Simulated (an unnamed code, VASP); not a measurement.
# One calculation of Ga2SeS3, two programs

```xyz
6
Lattice="-1.8407 1.8407 8.4334 1.8407 -1.8407 8.4334 1.8407 1.8407 -8.4334" Properties=species:S:1:pos:R:3 pbc="T T T"
Ga    0.0000    0.0000   13.9482
Ga    0.0000    0.0000    2.9186
Se    0.0000    0.0000    8.4334
S     0.0000    0.0000   11.4382
S     0.0000    0.0000    0.0000
S     0.0000    0.0000    5.4287
```

Change from the starting cell: species swapped into the Na3BrCl2 type (I4/mmm, No. 139).

Alike in both runs: functional PBE; k mesh 12 × 12 × 12; occupations gaussian, width 0.1 eV; no spin polarisation.

The unnamed code relaxed the structure, and its values are those at the end. VASP's run is a single point on that final structure, the one shown.

|  | VASP | unnamed code |
| --- | --- | --- |
| version | VASP 6.6.1 | unnamed code |
| potentials or method | VASP PAW PBE potentials, release 64 (Ga_d, Se, S) | scalar-relativistic, plane waves, PAW |
| plane-wave cutoff (eV) | 520 | 420 |
| valence electrons in the cell | 50 | 60 |

|  | VASP | unnamed code | unnamed code less VASP |
| --- | --- | --- | --- |
| gap on the k mesh at the Fermi level (eV) | none | none | - |
| pressure (GPa) | 0.0 | 0.0 | -0.01 |

A gap of «none» marks a metal or a gap that the smearing closes. The functional is the same, so the differences come from potentials, cutoffs and numerics. VASP's potentials hold 50 valence electrons a cell and the unnamed code's 60, so a difference there can come from the potentials and not from the codes.

Time and hardware:

|  | unnamed code | VASP |
| --- | --- | --- |
| wall time | 5.9 min | not given |
| run on | 1 thread | 1 core |
| processor | Intel Xeon Platinum 8259CL (Skylake/Cascade Lake) | AMD EPYC 9R14 (Zen 4) |
| launch command | `dft run input.yaml --threads 1 --pin off --max-ram 2560MiB --backend cpu --events-out ev --progress --plain --runs-dir out` | `mpirun -np 1 vasp_std > vasp.out` |

Each run was timed once on a shared host, so it is rough. The unnamed code's time covers its whole relaxation, of 6 steps. The unnamed code was a development build.
